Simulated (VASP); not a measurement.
# W (Im-3m) in VASP: further runs

The runs below take W through relaxation of cell and atoms, single point, with PBE.

Program: VASP 6.6.1. These are calculated values, not measurements. Logs are shortened: lines on timing, memory, paths and dates and some standing lists are left out, and cuts for length are marked.

## (1) The cell of the first run

Symmetry: Im-3m, No. 229, cubic system. The conventional cell has a = 3.184 Å, b = 3.184 Å, c = 3.184 Å, α = 90.00°, β = 90.00°, γ = 90.00°. Within 3.6 Å of W (site symmetry m-3m) lie 14 W at 2.76 to 3.18 Å.

## (2) Relaxation of cell and atoms, PBE

INCAR reads:

```
SYSTEM = W
ALGO = Normal
EDIFF = 1E-7
EDIFFG = -0.001
ENCUT = 500
GGA = PE
GGA_COMPAT = .False.
IBRION = 2
ISIF = 3
ISMEAR = -1
LASPH = .True.
LCHARG = .False.
LREAL = .False.
LWAVE = .False.
NELM = 120
NELMIN = 4
NSW = 80
PREC = Accurate
SIGMA = 0.15
```

KPOINTS reads:

```
k-points
0
Gamma
  18 18 18
  0 0 0
```

POSCAR reads:

```
W
1.0
   -1.5917776109      1.5917776109      1.5917776109
    1.5917776109     -1.5917776109      1.5917776109
    1.5917776109      1.5917776109     -1.5917776109
W
1
Direct
    0.0000000000      0.0000000000      0.0000000000
```

Potentials or basis: VASP PAW PBE potentials, release 64 (W_sv).

Launch:

```sh
> cat potpaw_PBE.64/W_sv/POTCAR > POTCAR
> mpirun -np 1 vasp_std > vasp.out
```

OUTCAR:

```text
SYSTEM = W
   EDIFF = 1E-7
   EDIFFG = -0.001
   ENCUT = 500
   GGA = PE
   IBRION = 2
   ISIF = 3
   ISMEAR = -1
   LASPH = .True.
   LREAL = .False.
   NELM = 120
   NELMIN = 4
   NSW = 80
   PREC = Accurate

 ion  position               nearest neighbor table
   1  0.000  0.000  0.000-

  LATTYP: Found a body centered cubic cell.
 ALAT       =     3.1835552218

  Lattice vectors:

 A1 = (  -1.5917776109,   1.5917776109,   1.5917776109)
 A2 = (   1.5917776109,  -1.5917776109,   1.5917776109)
 A3 = (   1.5917776109,   1.5917776109,  -1.5917776109)

Analysis of symmetry for initial positions (statically):
=====================================================================
 Subroutine PRICEL returns:
 Original cell was already a primitive cell.

 Routine SETGRP: Setting up the symmetry group for a
 body centered cubic supercell.

 Subroutine GETGRP returns: Found 48 space group operations
 (whereof 48 operations were pure point group operations)
 out of a pool of 48 trial point group operations.

The static configuration has the point symmetry O_h .

Analysis of symmetry for dynamics (positions and initial velocities):
=====================================================================
 Subroutine PRICEL returns:
 Original cell was already a primitive cell.

 Routine SETGRP: Setting up the symmetry group for a
 body centered cubic supercell.

 Subroutine GETGRP returns: Found 48 space group operations
 (whereof 48 operations were pure point group operations)
 out of a pool of 48 trial point group operations.

The dynamic configuration has the point symmetry O_h .

 Subroutine INISYM returns: Found 48 space group operations
 (whereof 48 operations are pure point group operations),
 and found     1 'primitive' translations

----------------------------------------------------------------------------------------

                                     Primitive cell

  volume of cell :      16.1327

  direct lattice vectors                    reciprocal lattice vectors
    -1.591777611  1.591777611  1.591777611     0.000000000  0.314114231  0.314114231
     1.591777611 -1.591777611  1.591777611     0.314114231  0.000000000  0.314114231
     1.591777611  1.591777611 -1.591777611     0.314114231  0.314114231  0.000000000

  length of vectors
     2.757039696  2.757039696  2.757039696     0.444224605  0.444224605  0.444224605

  position of ions in fractional coordinates (direct lattice)
     0.000000000  0.000000000  0.000000000

  ion indices of the primitive-cell ions
   primitive index   ion index
                 1           1

----------------------------------------------------------------------------------------

 KPOINTS: k-points

Automatic generation of k-mesh.
 Grid dimensions read from file:
 generate k-points for:   18   18   18

 Generating k-lattice:

  Cartesian coordinates                     Fractional coordinates (reciprocal lattice)
     0.000000000  0.017450791  0.017450791     0.055555556  0.000000000  0.000000000
     0.017450791  0.000000000  0.017450791     0.000000000  0.055555556  0.000000000
     0.017450791  0.017450791  0.000000000     0.000000000  0.000000000  0.055555556

  Length of vectors
     0.024679145  0.024679145  0.024679145

  Shift w.r.t. Gamma in fractional coordinates (k-lattice)
     0.000000000  0.000000000  0.000000000

 Subroutine IBZKPT returns following result:
 ===========================================

 Found    195 irreducible k-points:

 Following reciprocal coordinates:
            Coordinates               Weight
  0.000000  0.000000  0.000000      1.000000
  0.055556  0.000000  0.000000     12.000000
  0.111111  0.000000  0.000000     12.000000
  0.166667  0.000000  0.000000     12.000000
  0.222222  0.000000  0.000000     12.000000
  0.277778  0.000000  0.000000     12.000000
[... 16 lines left out ...]
  0.333333  0.111111 -0.000000     48.000000
  0.388889  0.111111  0.000000     48.000000
 [... further k-points ...]
   k-points           NKPTS =    195   k-points in BZ     NKDIM =    195   number of bands    NBANDS=     11
   number of dos      NEDOS =    301   number of ions     NIONS =      1
   total plane-waves  NPLWV =   8000
   dimension x,y,z NGX =    20 NGY =   20 NGZ =   20
   dimension x,y,z NGXF=    40 NGYF=   40 NGZF=   40
   ions per type =               1
   NGX,Y,Z   is equivalent  to a cutoff of  12.06, 12.06, 12.06 a.u.
   NGXF,Y,Z  is equivalent  to a cutoff of  24.12, 24.12, 24.12 a.u.
 SYSTEM =  W
   PREC   = accura    normal or accurate (medium, high low for compatibility)
   ISTART =      0    job   : 0-new  1-cont  2-samecut
   ICHARG =      2    charge: 1-file 2-atom 10-const
   ISPIN  =      1    spin polarized calculation?
   LNONCOLLINEAR =      F non collinear calculations
   LSORBIT =      F    spin-orbit coupling
   LASPH  =      T    aspherical Exc in radial PAW
   ENCUT  =  500.0 eV  36.75 Ry    6.06 a.u.   5.03  5.03  5.03*2*pi/ulx,y,z
   NELM   =    120;   NELMIN=  4; NELMDL= -5     # of ELM steps
   EDIFF  = 0.1E-06   stopping-criterion for ELM
   LREAL  =      F    real-space projection
   EDIFFG = -.1E-02   stopping-criterion for IOM
   NSW    =     80    number of steps for IOM
   IBRION =      2    ionic relax: 0-MD 1-quasi-New 2-CG
   NFREE  =      1    steps in history (QN), initial steepest desc. (CG)
   ISIF   =      3    stress and relaxation
   ISYM   =      2    0-nonsym 1-usesym 2-fastsym
   POTIM  = 0.5000    time-step for ionic-motion
   TEBEG  =    0.0;   TEEND  =   0.0 temperature during run
   PSTRESS=    0.0 pullay stress
   NELECT =      14.0000    total number of electrons
   NUPDOWN=      -1.0000    fix difference up-down
   EMIN   =  10.00;   EMAX   =-10.00  energy-range for DOS
   EFERMI =   0.00;   METHOD = LEGACY
   ISMEAR =    -1;   SIGMA  =   0.15  broadening in eV -4-tet -1-fermi 0-gaus
   EFERMI_NEDOS =   21; number of points for ismear=-14 and -15
   IALGO  =     38    algorithm
   IMIX   =      4    mixing-type and parameters
     AMIX     =   0.40;   BMIX     =  1.00
     AMIX_MAG =   1.60;   BMIX_MAG =  1.00
  volume/ion in A,a.u.               =      16.13       108.87
  Fermi-wavevector in a.u.,A,eV,Ry     =   1.561523  2.950851 33.175832  2.438355
  Thomas-Fermi vector in A             =   2.664576
   LORBIT       =      0    0 simple, 1 ext, 2 COOP (PROOUT), +10 PAW based schemes
   GGA     = PE    functional components
   LHFCALC =     F    Hartree Fock is set to
   AEXX    =    0.0000 exact exchange contribution
   IVDW    =     0    specifies the selected vdW correction
   LEPSILON=     F    determine dielectric tensor
   LRPA    =     F    only Hartree local field effects (RPA)
 conjugate gradient relaxation of ions
 non-spin polarized calculation
  energy-cutoff  :      500.00
  volume of cell :       16.13
 maximum number of plane-waves:       420
   NGX =  9   NGY =  9   NGZ =  9

--------------------------------------- Ionic step        1  -------------------------------------------

 number of electron      14.0000000 magnetization

 Free energy of the ion-electron system (eV)
  ---------------------------------------------------
  ext. energy  EPLUGINS =         0.00000000
  ---------------------------------------------------
  free energy    TOTEN  =       -12.97005226 eV

  energy without entropy =      -12.93199073  energy(sigma->0) =      -12.95102150

------------------------ aborting loop because EDIFF is reached ----------------------------------------

  FORCE on cell =-STRESS in cart. coord.  units (eV):
  Direction    XX          YY          ZZ          XY          YZ          ZX
  --------------------------------------------------------------------------------------
  -------------------------------------------------------------------------------------
  Total        0.0653393      0.0653393      0.0653393     -0.0000000      0.0000000      0.0000000
  in kB        6.4889995      6.4889995      6.4889995     -0.0000000      0.0000000      0.0000000
  external PRESSURE =       6.4889995 kB  Pullay stress =       0.0000000 kB
[... 55 lines left out ...]
  energy  without entropy=      -12.9310568855  energy(sigma->0) =      -12.95017562

--------------------------------------- Ionic step        3  -------------------------------------------

 number of electron      14.0000000 magnetization

 Free energy of the ion-electron system (eV)
  ---------------------------------------------------
  ext. energy  EPLUGINS =         0.00000000
  ---------------------------------------------------
  free energy    TOTEN  =       -12.97011944 eV

  energy without entropy =      -12.93201963  energy(sigma->0) =      -12.95106953

 E-fermi :  11.1464     XC(G=0): -13.5293

 val. band max:       11.1416792590   @ k =  -0.1667   0.1667   0.1667
 cond. band min:      11.1500562156   @ k =  -0.1667   0.1667   0.0556
 fundamental gap:      0.0083769566
 Fermi energy:        11.1463961225

 k-point     1 :       0.0000    0.0000    0.0000
  band No.  band energies     occupation
      1     -63.0450      2.00000
      2     -26.6356      2.00000
      3     -26.6356      2.00000
      4     -26.6356      2.00000
      5       1.6327      2.00000
      6       9.9659      1.99924
      7       9.9659      1.99924
      8       9.9659      1.99924
      9      13.3775      0.00000
     10      13.3775      0.00000
     11      25.6325      0.00000
[... 309 lines left out ...]
 k-point    24 :       0.3889    0.1111    0.0000
  band No.  band energies     occupation
      1     -62.9222      2.00000
      2     -27.7677      2.00000
      3     -27.0617      2.00000
      4     -26.6951      2.00000
      5       5.4380      2.00000
      6       7.8346      2.00000
      7      10.5446      1.96445
      8      13.1428      0.00000
      9      14.4330      0.00000
     10      17.4175      0.00000
     11      21.8065      0.00000

 [... further k-points ...]

------------------------ aborting loop because EDIFF is reached ----------------------------------------

  FORCE on cell =-STRESS in cart. coord.  units (eV):
  Direction    XX          YY          ZZ          XY          YZ          ZX
  --------------------------------------------------------------------------------------
  -------------------------------------------------------------------------------------
  Total        0.0009529      0.0009529      0.0009529     -0.0000000      0.0000000     -0.0000000
  in kB        0.0944328      0.0944328      0.0944328     -0.0000000      0.0000000     -0.0000000
  external PRESSURE =       0.0944328 kB  Pullay stress =       0.0000000 kB
[... 16 lines left out ...]
  FREE ENERGIE OF THE ION-ELECTRON SYSTEM (eV)
  ---------------------------------------------------
  free  energy   TOTEN  =       -12.9701194389 eV

  energy  without entropy=      -12.9320196257  energy(sigma->0) =      -12.95106953

 reached required accuracy - stopping structural energy minimisation
```

Run time: 79 s. Hardware: 1 thread of Intel Xeon (Emerald Rapids), shared host; peak memory 0.15 GiB.

What came out:

```yaml
Free_energy: -12.9701 eV
Relaxed_volume: 16.17 Å³/atom
Relaxed_cell: a = 2.759 Å, b = 2.759 Å, c = 2.759 Å, α = 109.47°, β = 109.47°, γ = 109.47°
Space_group_after_relaxing_to_0.1_Å: Im-3m (No. 229)
Energy_gained_by_relaxing: 0.1 meV/atom
Ionic_steps: 3
Pressure_after_relaxing: 0.0 GPa
Band_gap_on_the_k_mesh: zero (bands 7 and 8 overlap by 6.22 eV)
```

Final structure:
```
W
1.0
    -1.59289    1.59289    1.59289
     1.59289   -1.59289    1.59289
     1.59289    1.59289   -1.59289
W
1
Direct
  0.00000 0.00000 0.00000
```

Levels at points of the mesh, in eV from the Fermi level:
```
           k point  band 4  band 5  band 6  band 7  band 8  band 9  band 10  band 11
(0.00, 0.00, 0.00)  -37.78   -9.51   -1.18   -1.18   -1.18    2.23     2.23    14.49
(0.50, 0.00, 0.00)  -37.79   -6.13   -3.46    0.63    2.11    3.07     5.99    10.78
(0.50, 0.50, 0.50)  -38.63   -5.66   -5.66    5.04    5.04    5.04     8.10     8.10
```

Caveat: spin-orbit coupling is left out, which moves the levels of the heavy elements.

## (3) Single point, PBE (17.58 Å³/atom)

This run uses another cell than the first one, of 17.58 Å³/atom.

INCAR reads:

```
SYSTEM = W
  ALGO = Normal
  EDIFF = 1E-6
  ENCUT = 500
  GGA = PE
  GGA_COMPAT = .False.
  ISIF = 2
  ISMEAR = 0
  LASPH = .True.
  LCHARG = .False.
  LREAL = .False.
  LWAVE = .False.
  NBANDS = 13
  NELM = 120
  PREC = Accurate
  SIGMA = 0.1
```

KPOINTS is that of step 2.

POSCAR reads:

```
W
1.0
   -1.6381659367      1.6381659367      1.6381659367
    1.6381659367     -1.6381659367      1.6381659367
    1.6381659367      1.6381659367     -1.6381659367
W
1
Direct
    0.0000000000      0.0000000000      0.0000000000
```

Potentials or basis: VASP PAW PBE potentials, release 64 (W_sv).

Launch:

```sh
> cat potpaw_PBE.64/W_sv/POTCAR > POTCAR
> mpirun -np 1 vasp_std > vasp.out
```

OUTCAR:

```text
SYSTEM = W
   EDIFF = 1E-6
   ENCUT = 500
   GGA = PE
   ISIF = 2
   ISMEAR = 0
   LASPH = .True.
   LREAL = .False.
   NELM = 120
   PREC = Accurate

 ion  position               nearest neighbor table
   1  0.000  0.000  0.000-

  LATTYP: Found a body centered cubic cell.
 ALAT       =     3.2763318734

  Lattice vectors:

 A1 = (  -1.6381659367,   1.6381659367,   1.6381659367)
 A2 = (   1.6381659367,  -1.6381659367,   1.6381659367)
 A3 = (   1.6381659367,   1.6381659367,  -1.6381659367)

Analysis of symmetry for initial positions (statically):
=====================================================================
 Subroutine PRICEL returns:
 Original cell was already a primitive cell.

 Routine SETGRP: Setting up the symmetry group for a
 body centered cubic supercell.

 Subroutine GETGRP returns: Found 48 space group operations
 (whereof 48 operations were pure point group operations)
 out of a pool of 48 trial point group operations.

The static configuration has the point symmetry O_h .

Analysis of symmetry for dynamics (positions and initial velocities):
[... 166 lines left out ...]
  band No.  band energies     occupation
      1     -64.3322      2.00000
      2     -28.0217      2.00000
      3     -28.0217      2.00000
      4     -28.0217      2.00000
      5       0.9468      2.00000
      6       8.9291      2.00000
      7       8.9291      2.00000
      8       8.9291      2.00000
      9      12.0151      0.00000
     10      12.0151      0.00000
     11      24.2687      0.00000
     12      24.2687      0.00000
     13      24.2687      0.00000
[... 354 lines left out ...]
  band No.  band energies     occupation
      1     -64.2484      2.00000
      2     -28.8731      2.00000
      3     -28.3457      2.00000
      4     -28.0643      2.00000
      5       4.7398      2.00000
      6       7.0243      2.00000
      7       9.3039      2.00000
      8      11.7683      0.00000
      9      12.8963      0.00000
     10      15.5521      0.00000
     11      19.4922      0.00000
     12      22.0474      0.00000
     13      25.3323      0.00000

 [... further k-points ...]

------------------------ aborting loop because EDIFF is reached ----------------------------------------

  FORCE on cell =-STRESS in cart. coord.  units (eV):
  Direction    XX          YY          ZZ          XY          YZ          ZX
  --------------------------------------------------------------------------------------
  -------------------------------------------------------------------------------------
  Total       -2.3578239     -2.3578239     -2.3578239     -0.0000000     -0.0000000      0.0000000
  in kB     -214.8267154   -214.8267154   -214.8267154     -0.0000000     -0.0000000      0.0000000
  external PRESSURE =    -214.8267154 kB  Pullay stress =       0.0000000 kB

 VOLUME and BASIS-vectors are now :
 -----------------------------------------------------------------------------
  energy-cutoff  :      500.00
  volume of cell :       17.58
      direct lattice vectors                 reciprocal lattice vectors
    -1.638165937  1.638165937  1.638165937     0.000000000  0.305219385  0.305219385
     1.638165937 -1.638165937  1.638165937     0.305219385  0.000000000  0.305219385
     1.638165937  1.638165937 -1.638165937     0.305219385  0.305219385  0.000000000

 POSITION                                       TOTAL-FORCE (eV/Angst)
 -----------------------------------------------------------------------------------
      0.00000      0.00000      0.00000         0.000000     -0.000000      0.000000
 -----------------------------------------------------------------------------------
    total drift:                               -0.000000      0.000000      0.000000

  FREE ENERGIE OF THE ION-ELECTRON SYSTEM (eV)
  ---------------------------------------------------
  free  energy   TOTEN  =       -12.8487488093 eV

  energy  without entropy=      -12.8444090001  energy(sigma->0) =      -12.84657890
```

Run time: 25 s. Hardware: 1 thread of Intel Xeon (Emerald Rapids), shared host; peak memory 0.17 GiB.

Results:

| Item | Value |
| --- | --- |
| Free energy | -12.8487 eV |
| Pressure | -21.5 GPa |
| Band gap on the k mesh | zero (bands 7 and 8 overlap by 5.52 eV) |

Levels at points of the mesh, in eV from the Fermi level:
```csv
k point,band 5,band 6,band 7,band 8,band 9,band 10
"(0.00, 0.00, 0.00)",-9.04,-1.06,-1.06,-1.06,2.02,2.02
"(0.50, 0.00, 0.00)",-5.62,-3.09,0.39,1.87,2.72,5.28
"(0.50, 0.50, 0.50)",-5.04,-5.04,4.46,4.46,4.46,7.48
```

Caveat: the cell stands under tension; spin-orbit coupling is left out, which moves the levels of the heavy elements.

## (4) Single point, PBE (17.10 Å³/atom)

This run uses another cell than the first one, of 17.10 Å³/atom.

INCAR reads:

```
  ALGO = Normal
  EDIFF = 1E-6
  ENCUT = 500
  GGA = PE
  GGA_COMPAT = False
  ISIF = 2
  ISMEAR = 0
  LASPH = True
  LCHARG = False
  LREAL = False
  LWAVE = False
  NBANDS = 13
  NELM = 120
  PREC = Accurate
  SIGMA = 0.1
```

KPOINTS reads:

```
k-points
0
Gamma
  18 18 18
```

POSCAR reads:

```
W
1.0
   -1.6229968625      1.6229968625      1.6229968625
    1.6229968625     -1.6229968625      1.6229968625
    1.6229968625      1.6229968625     -1.6229968625
W
1
Direct
    0.0000000000      0.0000000000      0.0000000000
```

Launch:

```sh
> cat potpaw_PBE.64/W_sv/POTCAR > POTCAR
> mpirun -np 1 vasp_std > vasp.out
```

It took 21 s on 1 thread of Intel Xeon 8481C, shared host; peak memory 0.17 GiB.

The run converged. Its results:

- Free energy: -12.9043 eV
- Pressure: -15.3 GPa
- Band gap on the k mesh: zero (bands 7 and 8 overlap by 5.75 eV)

Levels at points of the mesh, in eV from the Fermi level:
```csv
k point,band 4,band 5,band 6,band 7,band 8,band 9,band 10,band 11
"(0.00, 0.00, 0.00)",-37.94,-9.21,-1.10,-1.10,-1.10,2.09,2.09,14.34
"(0.50, 0.00, 0.00)",-37.95,-5.79,-3.21,0.45,1.94,2.83,5.50,9.91
"(0.50, 0.50, 0.50)",-38.65,-5.25,-5.25,4.64,4.64,4.64,7.67,7.67
```

Caveat: the cell stands under tension; spin-orbit coupling is left out, which moves the levels of the heavy elements.

## (5) Summary

| task | cell | smearing | gap on the mesh (eV) | pressure (GPa) |
| --- | --- | --- | --- | --- |
| relaxation of cell and atoms | relaxed from a = 2.757 Å, angles 109.5°, 1 atom | fermi-dirac 0.15 eV | none | 0.0 |
| single point | a = 2.837 Å, angles 109.5°, 1 atom | gaussian 0.1 eV | none | -21.5 |
| single point | a = 2.811 Å, angles 109.5°, 1 atom | gaussian 0.1 eV | none | -15.3 |

Alike in all rows: level PBE; potentials or basis VASP PAW PBE potentials, release 64 (W_sv); no spin polarisation; k mesh 18 × 18 × 18; cutoff (eV) 500.

Caveats: spin-orbit coupling is left out, which moves the levels of the heavy elements; the cell stands under tension (at least some runs).

Absolute energies hang on the potentials; compare differences alone.

The gap in the log of VASP goes by the Fermi energy; the results here count the filled bands.